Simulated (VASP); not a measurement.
Here is a VASP 6.6.1 calculation.

File POSCAR.step1:

```
MgTe
1.0
    0.0000000000      3.1319752745      3.1319752745
    3.1319752745      0.0000000000      3.1319752745
    3.1319752745      3.1319752745      0.0000000000
Te Mg
1 1
Direct
    0.2500000000      0.2500000000      0.2500000000
    0.0000000000      0.0000000000      0.0000000000
```

POSCAR.step2

```
MgTe
1.0
    0.0000000000      3.1660211513      3.1660211513
    3.1660211513      0.0000000000      3.1660211513
    3.1660211513      3.1660211513      0.0000000000
Te Mg
1 1
Direct
    0.2500000000      0.2500000000      0.2500000000
    0.0000000000      0.0000000000      0.0000000000
```

Contents of POSCAR.step3:

```
MgTe
1.0
    0.0000000000      3.1993501390      3.1993501390
    3.1993501390      0.0000000000      3.1993501390
    3.1993501390      3.1993501390      0.0000000000
Te Mg
1 1
Direct
    0.2500000000      0.2500000000      0.2500000000
    0.0000000000      0.0000000000      0.0000000000
```

POSCAR.step4

```
MgTe
1.0
    0.0000000000      3.2319988239      3.2319988239
    3.2319988239      0.0000000000      3.2319988239
    3.2319988239      3.2319988239      0.0000000000
Te Mg
1 1
Direct
    0.2500000000      0.2500000000      0.2500000000
    0.0000000000      0.0000000000      0.0000000000
```

The input POSCAR.step5:

```
MgTe
1.0
    0.0000000000      3.2640008935      3.2640008935
    3.2640008935      0.0000000000      3.2640008935
    3.2640008935      3.2640008935      0.0000000000
Te Mg
1 1
Direct
    0.2500000000      0.2500000000      0.2500000000
    0.0000000000      0.0000000000      0.0000000000
```

File POSCAR.step6:

```
MgTe
1.0
    0.0000000000      3.2953874429      3.2953874429
    3.2953874429      0.0000000000      3.2953874429
    3.2953874429      3.2953874429      0.0000000000
Te Mg
1 1
Direct
    0.2500000000      0.2500000000      0.2500000000
    0.0000000000      0.0000000000      0.0000000000
```

Contents of POSCAR.step7:

```
MgTe
1.0
    0.0000000000      3.3261872416      3.3261872416
    3.3261872416      0.0000000000      3.3261872416
    3.3261872416      3.3261872416      0.0000000000
Te Mg
1 1
Direct
    0.2500000000      0.2500000000      0.2500000000
    0.0000000000      0.0000000000      0.0000000000
```

INCAR

```
ALGO = Normal ; EDIFF = 1E-7
EFERMI = MIDGAP ; ENCUT = 690
GGA = PE ; GGA_COMPAT = False
ISIF = 2 ; ISMEAR = 0
LASPH = True ; LCHARG = False
LREAL = False ; LWAVE = False
NELM = 120 ; NSW = 0
PREC = Accurate ; SIGMA = 0.03
```

File KPOINTS:

```
k-points
0
Gamma
  6 6 6
```

Potentials or basis: VASP PAW PBE potentials, release 64 (Te_GW, Mg_sv_GW).

The run is started by

```sh
$ cat potpaw_PBE.64/Te_GW/POTCAR potpaw_PBE.64/Mg_sv_GW/POTCAR > POTCAR
$ cp POSCAR.step1 POSCAR
$ mpirun -np 1 vasp_std > vasp.out
$ cp POSCAR.step2 POSCAR
$ mpirun -np 1 vasp_std > vasp.out
$ cp POSCAR.step3 POSCAR
$ mpirun -np 1 vasp_std > vasp.out
$ cp POSCAR.step4 POSCAR
$ mpirun -np 1 vasp_std > vasp.out
$ cp POSCAR.step5 POSCAR
$ mpirun -np 1 vasp_std > vasp.out
$ cp POSCAR.step6 POSCAR
$ mpirun -np 1 vasp_std > vasp.out
$ cp POSCAR.step7 POSCAR
$ mpirun -np 1 vasp_std > vasp.out
```

Q: What does it give for the bulk modulus?

A: 34 GPa.

Q: What does it give for the pressure derivative of the bulk modulus?

A: 4.2.

Q: Predict the equilibrium volume.

A: 34.52 Å³/atom.

Energy against volume, from the lowest point:
| volume (Å³/atom) | energy (meV/atom) |
| --- | --- |
| 30.722 | 53.83 |
| 31.735 | 27.27 |
| 32.748 | 10.37 |
| 33.761 | 1.59 |
| 34.774 | 0.00 |
| 35.787 | 4.42 |
| 36.799 | 14.02 |

Caveat: spin-orbit coupling is left out, which moves the levels of the heavy elements.

Run time: the PBE equation of state behind this (2 atoms in its input) took 80 s of wall time on one MPI rank of AMD EPYC 9R45 (Zen 5). The host was shared with other jobs.
